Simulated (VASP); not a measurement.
# Ti (P6/mmm) in VASP: notebook

Runs on Ti. Level: PBEsol. Tasks: single point.

All numbers are computed with VASP 6.6.1; they aren't measurements. Logs are shortened: lines on timing, memory, paths and dates and some standing lists are left out, and cuts for length are marked.

## Step 1: The cell of the first run

The structure is hexagonal, space group P6/mmm (No. 191). The conventional cell has a = 4.514 Å, b = 4.514 Å, c = 2.799 Å, α = 90.00°, β = 90.00°, γ = 120.00°. Within 3.7 Å of Ti (site symmetry 6/mmm) lie 14 Ti at 2.80 to 2.96 Å. Within 3.4 Å of Ti (site symmetry -6m2) lie 11 Ti at 2.61 to 2.96 Å.

This isn't the form of Ti at room conditions, which is hcp.

## Step 2: Single point, PBEsol

The input, INCAR:

```
SYSTEM = Ti
  PREC = Accurate
  ENCUT = 520
  EDIFF = 1E-6
  ISMEAR = -1
  SIGMA = 0.05
  LREAL = .False.
  LASPH = .True.
  NELM = 100
  ALGO = Normal
  ISIF = 2
  LWAVE = .False.
  LCHARG = .True.
  GGA = PS
  LELF = .True.
  LVHAR = .True.
  NBANDS = 25
```

The input, KPOINTS:

```
regular mesh
0
Gamma
  7 7 10
  0 0 0
```

The input, POSCAR:

```
Ti
1.0
    4.5144444380      0.0000000000      0.0000000000
   -2.2572222190      3.9096235673      0.0000000000
    0.0000000000      0.0000000000      2.7986475343
Ti
3
Direct
    0.0000000000      0.0000000000      0.0000000000
    0.3333333333      0.6666666667      0.5000000000
    0.6666666667      0.3333333333      0.5000000000
```

Potentials or basis: VASP PAW PBE potentials, release 64 (Ti_sv).

Started as:

```bash
$ cat potpaw_PBE.64/Ti_sv/POTCAR > POTCAR
$ mpirun -np 1 vasp_std > vasp.out
```

OUTCAR:

```text
SYSTEM = Ti
   PREC = Accurate
   ENCUT = 520
   EDIFF = 1E-6
   ISMEAR = -1
   LREAL = .False.
   LASPH = .True.
   NELM = 100
   ISIF = 2
   GGA = PS

 ion  position               nearest neighbor table
   1  0.000  0.000  0.000-
   2  0.333  0.667  0.500-   3 2.61   3 2.61   3 2.61
   3  0.667  0.333  0.500-   2 2.61   2 2.61   2 2.61

  LATTYP: Found a hexagonal cell.
 ALAT       =     4.5144444380
 C/A-ratio  =     0.6199317707

  Lattice vectors:

 A1 = (   4.5144444380,   0.0000000000,   0.0000000000)
 A2 = (  -2.2572222190,   3.9096235673,   0.0000000000)
 A3 = (   0.0000000000,   0.0000000000,   2.7986475343)

Analysis of symmetry for initial positions (statically):
=====================================================================
 Subroutine PRICEL returns:
 Original cell was already a primitive cell.

 Routine SETGRP: Setting up the symmetry group for a
 hexagonal supercell.

 Subroutine GETGRP returns: Found 24 space group operations
 (whereof 24 operations were pure point group operations)
 out of a pool of 24 trial point group operations.

The static configuration has the point symmetry D_6h.

Analysis of symmetry for dynamics (positions and initial velocities):
=====================================================================
 Subroutine PRICEL returns:
 Original cell was already a primitive cell.

 Routine SETGRP: Setting up the symmetry group for a
 hexagonal supercell.

 Subroutine GETGRP returns: Found 24 space group operations
 (whereof 24 operations were pure point group operations)
 out of a pool of 24 trial point group operations.

The dynamic configuration has the point symmetry D_6h.

 Subroutine INISYM returns: Found 24 space group operations
 (whereof 24 operations are pure point group operations),
 and found     1 'primitive' translations

----------------------------------------------------------------------------------------

                                     Primitive cell

  volume of cell :      49.3955

  direct lattice vectors                    reciprocal lattice vectors
     4.514444438  0.000000000  0.000000000     0.221511199  0.127889550  0.000000000
    -2.257222219  3.909623567  0.000000000     0.000000000  0.255779101  0.000000000
[... 80 lines left out ...]
   ICHARG =      2    charge: 1-file 2-atom 10-const
   ISPIN  =      1    spin polarized calculation?
   LNONCOLLINEAR =      F non collinear calculations
   LSORBIT =      F    spin-orbit coupling
   LASPH  =      T    aspherical Exc in radial PAW
   ENCUT  =  520.0 eV  38.22 Ry    6.18 a.u.   8.39  8.39  5.20*2*pi/ulx,y,z
   NELM   =    100;   NELMIN=  2; NELMDL= -5     # of ELM steps
   EDIFF  = 0.1E-05   stopping-criterion for ELM
   LREAL  =      F    real-space projection
   EDIFFG = 0.1E-04   stopping-criterion for IOM
   NSW    =      0    number of steps for IOM
   IBRION =     -1    ionic relax: 0-MD 1-quasi-New 2-CG
   NFREE  =      0    steps in history (QN), initial steepest desc. (CG)
   ISIF   =      2    stress and relaxation
   ISYM   =      2    0-nonsym 1-usesym 2-fastsym
   POTIM  = 0.5000    time-step for ionic-motion
   TEBEG  =    0.0;   TEEND  =   0.0 temperature during run
   PSTRESS=    0.0 pullay stress
   NELECT =      36.0000    total number of electrons
   NUPDOWN=      -1.0000    fix difference up-down
   EMIN   =  10.00;   EMAX   =-10.00  energy-range for DOS
   EFERMI =   0.00;   METHOD = LEGACY
   ISMEAR =    -1;   SIGMA  =   0.05  broadening in eV -4-tet -1-fermi 0-gaus
   EFERMI_NEDOS =   21; number of points for ismear=-14 and -15
   IALGO  =     38    algorithm
   IMIX   =      4    mixing-type and parameters
     AMIX     =   0.40;   BMIX     =  1.00
     AMIX_MAG =   1.60;   BMIX_MAG =  1.00
  volume/ion in A,a.u.               =      16.47       111.11
  Fermi-wavevector in a.u.,A,eV,Ry     =   1.473262  2.784061 29.531438  2.170499
  Thomas-Fermi vector in A             =   2.588176
   LORBIT       =      0    0 simple, 1 ext, 2 COOP (PROOUT), +10 PAW based schemes
   GGA     = PS    functional components
   LHFCALC =     F    Hartree Fock is set to
   AEXX    =    0.0000 exact exchange contribution
   IVDW    =     0    specifies the selected vdW correction
   LEPSILON=     F    determine dielectric tensor
   LRPA    =     F    only Hartree local field effects (RPA)
 non-spin polarized calculation
  energy-cutoff  :      520.00
  volume of cell :       49.40
 maximum number of plane-waves:      1366
 NGX is ok and might be reduce to    36

 number of electron      36.0000008 magnetization

 Free energy of the ion-electron system (eV)
  ---------------------------------------------------
  ext. energy  EPLUGINS =         0.00000000
  ---------------------------------------------------
  free energy    TOTEN  =       -25.07242296 eV

  energy without entropy =      -25.04960737  energy(sigma->0) =      -25.06101516

 E-fermi :   8.6706     XC(G=0): -11.8924

 val. band max:        8.6528649651   @ k =   0.0000   0.0000   0.0000
 cond. band min:       8.6841988644   @ k =   0.4286   0.1429   0.2000
 fundamental gap:      0.0313338993
 Fermi energy:         8.6706157487

 k-point     1 :       0.0000    0.0000    0.0000
  band No.  band energies     occupation
      1     -47.9105      2.00000
      2     -47.6508      2.00000
      3     -47.4616      2.00000
      4     -24.3415      2.00000
      5     -24.3415      2.00000
      6     -24.2585      2.00000
[... 661 lines left out ...]
     24      11.2763      0.00000
     25      11.3748      0.00000

 [... further k-points ...]

------------------------ aborting loop because EDIFF is reached ----------------------------------------

  FORCE on cell =-STRESS in cart. coord.  units (eV):
  Direction    XX          YY          ZZ          XY          YZ          ZX
  --------------------------------------------------------------------------------------
  -------------------------------------------------------------------------------------
  Total       -0.0822238     -0.0822238     -0.0614219      0.0000000      0.0000000      0.0000000
  in kB       -2.6669845     -2.6669845     -1.9922613      0.0000000      0.0000000      0.0000000
  external PRESSURE =      -2.4420768 kB  Pullay stress =       0.0000000 kB

 VOLUME and BASIS-vectors are now :
 -----------------------------------------------------------------------------
  energy-cutoff  :      520.00
  volume of cell :       49.40
      direct lattice vectors                 reciprocal lattice vectors
     4.514444438  0.000000000  0.000000000     0.221511199  0.127889550  0.000000000
    -2.257222219  3.909623567  0.000000000     0.000000000  0.255779101  0.000000000
     0.000000000  0.000000000  2.798647534     0.000000000  0.000000000  0.357315449

 POSITION                                       TOTAL-FORCE (eV/Angst)
 -----------------------------------------------------------------------------------
      0.00000      0.00000      0.00000        -0.000000      0.000000     -0.000000
     -0.00000      2.60642      1.39932         0.000000     -0.000000      0.000000
      2.25722      1.30321      1.39932        -0.000000      0.000000     -0.000000
 -----------------------------------------------------------------------------------
    total drift:                                0.000000      0.000000     -0.000000

  FREE ENERGIE OF THE ION-ELECTRON SYSTEM (eV)
  ---------------------------------------------------
  free  energy   TOTEN  =       -25.0724229568 eV

  energy  without entropy=      -25.0496073652  energy(sigma->0) =      -25.06101516
```

stdout:

```text
POSCAR found type information on POSCAR Ti
 POSCAR found :  1 types and       3 ions
 scaLAPACK will be used
 -----------------------------------------------------------------------------
|                                                                             |
|                                                                             |
|     You enforced a specific xc type in the INCAR file but a different       |
|     I HOPE YOU KNOW WHAT YOU ARE DOING!                                     |
|                                                                             |
 -----------------------------------------------------------------------------

 LDA part: xc-table for (Slater+PW92), standard interpolation
 POSCAR, INCAR and KPOINTS ok, starting setup
 FFT: planning ... GRIDC
 FFT: planning ... GRID_SOFT
 FFT: planning ... GRID
 WAVECAR not read
 entering main loop
```

Wall time 52 s (1 thread of Intel Xeon Platinum 8559C (Emerald Rapids), shared host); peak memory 0.2 GiB.

What came out:

```yaml
Free_energy: -25.0724 eV
Pressure: -0.2 GPa
Band_gap_on_the_k_mesh: zero (bands 18 and 19 overlap by 0.30 eV)
```

Caveat: the PAW data sets were made with another functional, which shifts forces and pressure a little.

## Step 3: Single point, PBEsol

This run uses another cell than the first one, of 16.75 Å³/atom.

The input, INCAR:

```
  PREC = Accurate
  ENCUT = 520
  EDIFF = 1E-6
  ISMEAR = -1
  SIGMA = 0.05
  LREAL = F
  LASPH = T
  NELM = 100
  ALGO = Normal
  ISIF = 2
  LWAVE = F
  LCHARG = F
  GGA = PS
  NBANDS = 25
```

The input, KPOINTS:

```
regular mesh
0
Gamma
  7 7 10
```

The input, POSCAR:

```
Ti
1.0
    4.5408234272      0.0000000000      0.0000000000
   -2.2704117136      3.9324684421      0.0000000000
    0.0000000000      0.0000000000      2.8139996250
Ti
3
Direct
    0.0000000000      0.0000000000      0.0000000000
    0.3333333333      0.6666666667      0.5000000000
    0.6666666667      0.3333333333      0.5000000000
```

Potentials or basis: VASP PAW PBE potentials, release 64 (Ti_sv).

Started as:

```bash
$ cat potpaw_PBE.64/Ti_sv/POTCAR > POTCAR
$ mpirun -np 1 vasp_std > vasp.out
```

OUTCAR:

```text
PREC = Accurate
   ENCUT = 520
   EDIFF = 1E-6
   ISMEAR = -1
   LREAL = F
   LASPH = T
   NELM = 100
   ISIF = 2
   GGA = PS

 ion  position               nearest neighbor table
   1  0.000  0.000  0.000-
   2  0.333  0.667  0.500-   3 2.62   3 2.62   3 2.62
   3  0.667  0.333  0.500-   2 2.62   2 2.62   2 2.62

  LATTYP: Found a hexagonal cell.
 ALAT       =     4.5408234272
 C/A-ratio  =     0.6197113079

  Lattice vectors:

 A1 = (   4.5408234272,   0.0000000000,   0.0000000000)
 A2 = (  -2.2704117136,   3.9324684421,   0.0000000000)
 A3 = (   0.0000000000,   0.0000000000,   2.8139996250)

Analysis of symmetry for initial positions (statically):
=====================================================================
 Subroutine PRICEL returns:
 Original cell was already a primitive cell.

 Routine SETGRP: Setting up the symmetry group for a
 hexagonal supercell.

 Subroutine GETGRP returns: Found 24 space group operations
 (whereof 24 operations were pure point group operations)
 out of a pool of 24 trial point group operations.

The static configuration has the point symmetry D_6h.

Analysis of symmetry for dynamics (positions and initial velocities):
=====================================================================
 Subroutine PRICEL returns:
 Original cell was already a primitive cell.

 Routine SETGRP: Setting up the symmetry group for a
 hexagonal supercell.

 Subroutine GETGRP returns: Found 24 space group operations
 (whereof 24 operations were pure point group operations)
 out of a pool of 24 trial point group operations.

The dynamic configuration has the point symmetry D_6h.

 Subroutine INISYM returns: Found 24 space group operations
 (whereof 24 operations are pure point group operations),
 and found     1 'primitive' translations

[... 112 lines left out ...]
   EFERMI_NEDOS =   21; number of points for ismear=-14 and -15
   IALGO  =     38    algorithm
   IMIX   =      4    mixing-type and parameters
     AMIX     =   0.40;   BMIX     =  1.00
     AMIX_MAG =   1.60;   BMIX_MAG =  1.00
  volume/ion in A,a.u.               =      16.75       113.03
  Fermi-wavevector in a.u.,A,eV,Ry     =   1.464877  2.768215 29.196244  2.145863
  Thomas-Fermi vector in A             =   2.580800
   LORBIT       =      0    0 simple, 1 ext, 2 COOP (PROOUT), +10 PAW based schemes
   GGA     = PS    functional components
   LHFCALC =     F    Hartree Fock is set to
   AEXX    =    0.0000 exact exchange contribution
   IVDW    =     0    specifies the selected vdW correction
   LEPSILON=     F    determine dielectric tensor
   LRPA    =     F    only Hartree local field effects (RPA)
 non-spin polarized calculation
  energy-cutoff  :      520.00
  volume of cell :       50.25
 maximum number of plane-waves:      1402
 NGX is ok and might be reduce to    36

 number of electron      36.0000000 magnetization

 Free energy of the ion-electron system (eV)
  ---------------------------------------------------
  ext. energy  EPLUGINS =         0.00000000
  ---------------------------------------------------
  free energy    TOTEN  =       -25.06606371 eV

  energy without entropy =      -25.04312211  energy(sigma->0) =      -25.05459291

 E-fermi :   8.4830     XC(G=0): -11.8091

 val. band max:        8.4668378549   @ k =   0.4286   0.1429   0.3000
 cond. band min:       8.5024216953   @ k =   0.4286   0.1429   0.2000
 fundamental gap:      0.0355838403
 Fermi energy:         8.4829798965

 k-point     1 :       0.0000    0.0000    0.0000
  band No.  band energies     occupation
      1     -48.1290      2.00000
      2     -47.8682      2.00000
      3     -47.6887      2.00000
      4     -24.5539      2.00000
      5     -24.5539      2.00000
      6     -24.4582      2.00000
[... 661 lines left out ...]
     24      11.0348      0.00000
     25      11.1352      0.00000

 [... further k-points ...]

------------------------ aborting loop because EDIFF is reached ----------------------------------------

  FORCE on cell =-STRESS in cart. coord.  units (eV):
  Direction    XX          YY          ZZ          XY          YZ          ZX
  --------------------------------------------------------------------------------------
  -------------------------------------------------------------------------------------
  Total       -0.6955044     -0.6955044     -0.6878402      0.0000000      0.0000000      0.0000000
  in kB      -22.1761703    -22.1761703    -21.9317987      0.0000000      0.0000000      0.0000000
  external PRESSURE =     -22.0947131 kB  Pullay stress =       0.0000000 kB

 VOLUME and BASIS-vectors are now :
 -----------------------------------------------------------------------------
  energy-cutoff  :      520.00
  volume of cell :       50.25
      direct lattice vectors                 reciprocal lattice vectors
     4.540823427  0.000000000  0.000000000     0.220224375  0.127146602  0.000000000
    -2.270411714  3.932468442  0.000000000     0.000000000  0.254293204  0.000000000
     0.000000000  0.000000000  2.813999625     0.000000000  0.000000000  0.355366074

 POSITION                                       TOTAL-FORCE (eV/Angst)
 -----------------------------------------------------------------------------------
      0.00000      0.00000      0.00000        -0.000000     -0.000000     -0.000000
     -0.00000      2.62165      1.40700         0.000000     -0.000000      0.000000
      2.27041      1.31082      1.40700        -0.000000      0.000000     -0.000000
 -----------------------------------------------------------------------------------
    total drift:                                0.000000      0.000000     -0.000000

  FREE ENERGIE OF THE ION-ELECTRON SYSTEM (eV)
  ---------------------------------------------------
  free  energy   TOTEN  =       -25.0660637066 eV

  energy  without entropy=      -25.0431221139  energy(sigma->0) =      -25.05459291
```

stdout:

```text
POSCAR found type information on POSCAR Ti
 POSCAR found :  1 types and       3 ions
 scaLAPACK will be used
 -----------------------------------------------------------------------------
|                                                                             |
|                                                                             |
|     You enforced a specific xc type in the INCAR file but a different       |
|     I HOPE YOU KNOW WHAT YOU ARE DOING!                                     |
|                                                                             |
 -----------------------------------------------------------------------------

 LDA part: xc-table for (Slater+PW92), standard interpolation
 POSCAR, INCAR and KPOINTS ok, starting setup
 FFT: planning ... GRIDC
 FFT: planning ... GRID_SOFT
 FFT: planning ... GRID
 WAVECAR not read
 entering main loop
```

It took 49 s on 1 thread of Intel Xeon Platinum 8559C (Emerald Rapids), shared host; peak memory 0.2 GiB.

What came out:

* Free energy: -25.0661 eV
* Pressure: -2.2 GPa
* Band gap on the k mesh: zero (bands 18 and 19 overlap by 0.28 eV)

Levels at points of the mesh, in eV from the Fermi level:
```tsv
k point	band 16	band 17	band 18	band 19	band 20	band 21
(0.00, 0.00, 0.00)	-0.71	-0.61	-0.61	-0.02	0.70	1.32
(0.00, 0.00, 0.50)	-1.74	-1.66	-1.66	1.08	1.08	1.28
```

Caveat: the PAW data sets were made with another functional, which shifts forces and pressure a little.

The gap in the log of VASP goes by the Fermi energy; the results here count the filled bands.